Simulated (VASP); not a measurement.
# C in VASP: further runs

The runs below take C through single point, with PBE+D3(BJ), r2SCAN.

Everything below comes from runs of VASP 6.6.1. Logs are shortened: lines on timing, memory, paths and dates and some standing lists are left out, and cuts for length are marked.

## 1. The cell of the first run

The cell holds a sheet with vacuum, 6 atoms: a = 2.461 Å, b = 2.461 Å, c = 37.200 Å, α = 90.00°, β = 90.00°, γ = 120.00°.

## 2. Single point, PBE+D3(BJ)

Input file INCAR:

```
PREC = Accurate
ENCUT = 520
EDIFF = 1E-7
ISMEAR = 0
SIGMA = 0.05
LREAL = False
LASPH = True
NELM = 100
ALGO = Normal
ISIF = 2
LWAVE = False
LCHARG = False
LDIPOL = True
IDIPOL = 3
DIPOL = 0.5 0.5 0.332
GGA = PE
IVDW = 12
NBANDS = 21
```

Input file KPOINTS:

```
Automatic mesh
0
Gamma
  24 24 1
```

Input file POSCAR:

```
C
1.0
    2.4610000000      0.0000000000      0.0000000000
   -1.2305000000      2.1312885187      0.0000000000
    0.0000000000      0.0000000000     37.2000000035
C
6
Direct
    0.0000000000      0.0000000000      0.2407418820
    0.3333333333      0.6666666667      0.2407317735
    0.0000000000      0.0000000000      0.3319892473
    0.6666666667      0.3333333333      0.3319892473
    0.0000000000      0.0000000000      0.4232366126
    0.3333333333      0.6666666667      0.4232467211
```

Potentials or basis: VASP PAW PBE potentials, release 64 (C).

Run with:

```
> cat potpaw_PBE.64/C/POTCAR > POTCAR
> mpirun -np 1 vasp_std > vasp.out
```

OUTCAR:

```text
PREC = Accurate
   ENCUT = 520
   EDIFF = 1E-7
   ISMEAR = 0
   LREAL = False
   LASPH = True
   NELM = 100
   ISIF = 2
   GGA = PE
   IVDW = 12
 IVDW          = 12

 ion  position               nearest neighbor table
   1  0.000  0.000  0.241-   2 1.42   2 1.42   2 1.42
   2  0.333  0.667  0.241-   1 1.42   1 1.42   1 1.42
   3  0.000  0.000  0.332-   4 1.42   4 1.42   4 1.42
   4  0.667  0.333  0.332-   3 1.42   3 1.42   3 1.42
   5  0.000  0.000  0.423-   6 1.42   6 1.42   6 1.42
   6  0.333  0.667  0.423-   5 1.42   5 1.42   5 1.42

  LATTYP: Found a hexagonal cell.
 ALAT       =     2.4610000000
 C/A-ratio  =    15.1158065841

  Lattice vectors:

 A1 = (   2.4610000000,   0.0000000000,   0.0000000000)
 A2 = (  -1.2305000000,   2.1312885187,   0.0000000000)
 A3 = (   0.0000000000,   0.0000000000,  37.2000000035)

Analysis of symmetry for initial positions (statically):
=====================================================================
 Subroutine PRICEL returns:
 Original cell was already a primitive cell.

 Routine SETGRP: Setting up the symmetry group for a
 hexagonal supercell.

 Subroutine GETGRP returns: Found 12 space group operations
 (whereof  6 operations were pure point group operations)
 out of a pool of 24 trial point group operations.

The static configuration has the point symmetry C_3v.
 The point group associated with its full space group is D_3h.

Analysis of symmetry for dynamics (positions and initial velocities):
=====================================================================
 Subroutine PRICEL returns:
 Original cell was already a primitive cell.

 Routine SETGRP: Setting up the symmetry group for a
 hexagonal supercell.

 Subroutine GETGRP returns: Found 12 space group operations
 (whereof  6 operations were pure point group operations)
 out of a pool of 24 trial point group operations.

The dynamic configuration has the point symmetry C_3v.
 The point group associated with its full space group is D_3h.

 Subroutine INISYM returns: Found 12 space group operations
 (whereof  6 operations are pure point group operations),
 and found     1 'primitive' translations

----------------------------------------------------------------------------------------

                                     Primitive cell

  volume of cell :     195.1178

  direct lattice vectors                    reciprocal lattice vectors
     2.461000000  0.000000000  0.000000000     0.406338887  0.234599866  0.000000000
    -1.230500000  2.131288519  0.000000000     0.000000000  0.469199731  0.000000000
     0.000000000  0.000000000 37.200000004     0.000000000  0.000000000  0.026881720
[... 105 lines left out ...]
   EMIN   =  10.00;   EMAX   =-10.00  energy-range for DOS
   EFERMI =   0.00;   METHOD = LEGACY
   ISMEAR =     0;   SIGMA  =   0.05  broadening in eV -4-tet -1-fermi 0-gaus
   EFERMI_NEDOS =   21; number of points for ismear=-14 and -15
   IALGO  =     38    algorithm
   IMIX   =      4    mixing-type and parameters
     AMIX     =   0.40;   BMIX     =  1.00
     AMIX_MAG =   1.60;   BMIX_MAG =  1.00
  volume/ion in A,a.u.               =      32.52       219.45
  Fermi-wavevector in a.u.,A,eV,Ry     =   0.814166  1.538551  9.018844  0.662866
  Thomas-Fermi vector in A             =   1.924024
   LORBIT       =      0    0 simple, 1 ext, 2 COOP (PROOUT), +10 PAW based schemes
   GGA     = PE    functional components
   LHFCALC =     F    Hartree Fock is set to
   AEXX    =    0.0000 exact exchange contribution
   IVDW    =    12    specifies the selected vdW correction
   LEPSILON=     F    determine dielectric tensor
   LRPA    =     F    only Hartree local field effects (RPA)
 non-spin polarized calculation
 Gauss-broadening in eV      SIGMA  =   0.05
  energy-cutoff  :      520.00
  volume of cell :      195.12
 maximum number of plane-waves:      5330
   NGX =  9   NGY =  9   NGZ =139

 dipolmoment           0.000000      0.000000     -0.000018 electrons x Angstroem

 number of electron      23.9999991 magnetization

 dipolmoment           0.000000      0.000000      0.000001 electrons x Angstroem

 Free energy of the ion-electron system (eV)
  ---------------------------------------------------
  ext. energy  EPLUGINS =         0.00000000
  ---------------------------------------------------
  free energy    TOTEN  =       -55.30434473 eV

  energy without entropy =      -55.30396182  energy(sigma->0) =      -55.30415327

 E-fermi :  -1.8330     XC(G=0):  -3.0460

 val. band max:       -1.8365196000   @ k =   0.3333   0.3333   0.0000
 cond. band min:      -1.8308508232   @ k =   0.3333   0.3333   0.0000
 fundamental gap:      0.0056687768
 Fermi energy:        -1.8329880552

 k-point     1 :       0.0000    0.0000    0.0000
  band No.  band energies     occupation
      1     -21.4814      2.00000
      2     -21.3873      2.00000
      3     -21.2880      2.00000
      4     -10.0991      2.00000
      5      -9.4864      2.00000
      6      -8.8009      2.00000
[... 565 lines left out ...]
     20       9.1413      0.00000
     21       9.9778      0.00000

 [... further k-points ...]

------------------------ aborting loop because EDIFF is reached ----------------------------------------

 vacuum level on the upper side and lower side of the slab       (xc-potential included)        -0.009        -0.009

 Edisp (eV)   -0.78138

 E8    (eV) :    -0.2294

  FORCE on cell =-STRESS in cart. coord.  units (eV):
  Direction    XX          YY          ZZ          XY          YZ          ZX
  --------------------------------------------------------------------------------------
  -------------------------------------------------------------------------------------
  Total       0.96636     0.96636    -0.03516    -0.00000     0.00000    -0.00000
  in kB       7.93507     7.93507    -0.28872    -0.00000     0.00000    -0.00000
  external pressure =        5.19 kB  Pullay stress =        0.00 kB

 VOLUME and BASIS-vectors are now :
 -----------------------------------------------------------------------------
  energy-cutoff  :      520.00
  volume of cell :      195.12
      direct lattice vectors                 reciprocal lattice vectors
     2.461000000  0.000000000  0.000000000     0.406338887  0.234599866  0.000000000
    -1.230500000  2.131288519  0.000000000     0.000000000  0.469199731  0.000000000
     0.000000000  0.000000000 37.200000004     0.000000000  0.000000000  0.026881720

 POSITION                                       TOTAL-FORCE (eV/Angst)
 -----------------------------------------------------------------------------------
      0.00000      0.00000      8.95560         0.000000     -0.000000     -0.000080
     -0.00000      1.42086      8.95522        -0.000000      0.000000      0.000299
      0.00000      0.00000     12.35000         0.000000     -0.000000      0.000000
      1.23050      0.71043     12.35000         0.000000     -0.000000     -0.000000
      0.00000      0.00000     15.74440         0.000000     -0.000000      0.000080
     -0.00000      1.42086     15.74478        -0.000000      0.000000     -0.000299
 -----------------------------------------------------------------------------------
    total drift:                                0.000000      0.000000      0.000008

  FREE ENERGIE OF THE ION-ELECTRON SYSTEM (eV)
  ---------------------------------------------------
  free  energy   TOTEN  =       -56.0857229169 eV

  energy  without entropy=      -56.0853400079  energy(sigma->0) =      -56.08553146

 vacuum level on the upper side and lower side of the slab         2.418         2.418
```

stdout:

```text
POSCAR found type information on POSCAR C
 POSCAR found :  1 types and       6 ions
 scaLAPACK will be used
 LDA part: xc-table for (Slater+PW92), standard interpolation
 POSCAR, INCAR and KPOINTS ok, starting setup
 FFT: planning ... GRIDC
 FFT: planning ... GRID_SOFT
 FFT: planning ... GRID
 WAVECAR not read
 entering main loop
```

Wall time 4.5 min (1 thread of Intel Xeon 6975P-C (Granite Rapids), shared host); peak memory 0.4 GiB.

Results:

| Property | Result |
| --- | --- |
| Free energy | -56.0857 eV |
| Dispersion energy per atom | -0.130 eV |

## 3. Single point, r2SCAN

POSCAR is that of step 2.

Input file INCAR.step1:

```
SYSTEM = C
PREC     = Accurate       ! precision mode
ENCUT    = 520            ! plane-wave cutoff, eV
ISMEAR   = 0              ! smearing method
SIGMA    = 0.05           ! smearing width, eV
LREAL    = .FALSE.        ! projectors in reciprocal space
LASPH    = .TRUE.         ! aspherical terms in the spheres
NELM     = 100            ! most SCF steps
LDIPOL   = .TRUE.       
IDIPOL   = 3            
DIPOL    = 0.5 0.5 0.332
NBANDS   = 21             ! bands
GGA      = PE             ! functional
ALGO     = Normal         ! electronic algorithm
EDIFF    = 1E-4           ! SCF threshold, eV
LWAVE    = .TRUE.         ! write WAVECAR
LCHARG   = .FALSE.        ! write CHGCAR
```

Input file INCAR.step2:

```
SYSTEM = C
PREC     = Accurate       ! precision mode
ENCUT    = 520            ! plane-wave cutoff, eV
EDIFF    = 1E-6           ! SCF threshold, eV
ISMEAR   = 0              ! smearing method
SIGMA    = 0.05           ! smearing width, eV
LREAL    = .FALSE.        ! projectors in reciprocal space
LASPH    = .TRUE.         ! aspherical terms in the spheres
NELM     = 100            ! most SCF steps
ALGO     = Normal         ! electronic algorithm
ISIF     = 2              ! what is computed and relaxed
LWAVE    = .FALSE.        ! write WAVECAR
LCHARG   = .TRUE.         ! write CHGCAR
LDIPOL   = .TRUE.       
IDIPOL   = 3            
DIPOL    = 0.5 0.5 0.332
METAGGA  = R2SCAN         ! meta-GGA
LMIXTAU  = .TRUE.       
LELF     = .TRUE.         ! ELF
LVHAR    = .TRUE.       
LVACPOTAV= .TRUE.       
NBANDS   = 21             ! bands
ISTART   = 1
```

Input file KPOINTS:

```
regular mesh
0
G
  24 24 1
  0 0 0
```

Potentials or basis: VASP PAW PBE potentials, release 64 (C).

Run with:

```
> cat potpaw_PBE.64/C/POTCAR > POTCAR
> cp INCAR.step1 INCAR
> mpirun -np 1 vasp_std > vasp.out
> cp INCAR.step2 INCAR
> mpirun -np 1 vasp_std > vasp.out
```

It took 14 min on 1 thread of Intel Xeon 6975P-C (Granite Rapids), shared host; peak memory 0.42 GiB.

The run converged. Its results:

```
Free energy                            : -59.5928 eV
Largest force                          : 0.022 eV/Å
Ionisation potential of the upper face : 4.33 eV
```

Forces on the atoms (eV/Å):
```
C    0.000  0.000 -0.022
C    0.000  0.000 -0.014
C    0.000  0.000  0.000
C    0.000  0.000  0.000
C    0.000  0.000  0.022
C    0.000  0.000  0.014
```

Caveat: the PAW data sets were made with another functional, which shifts forces and pressure a little.
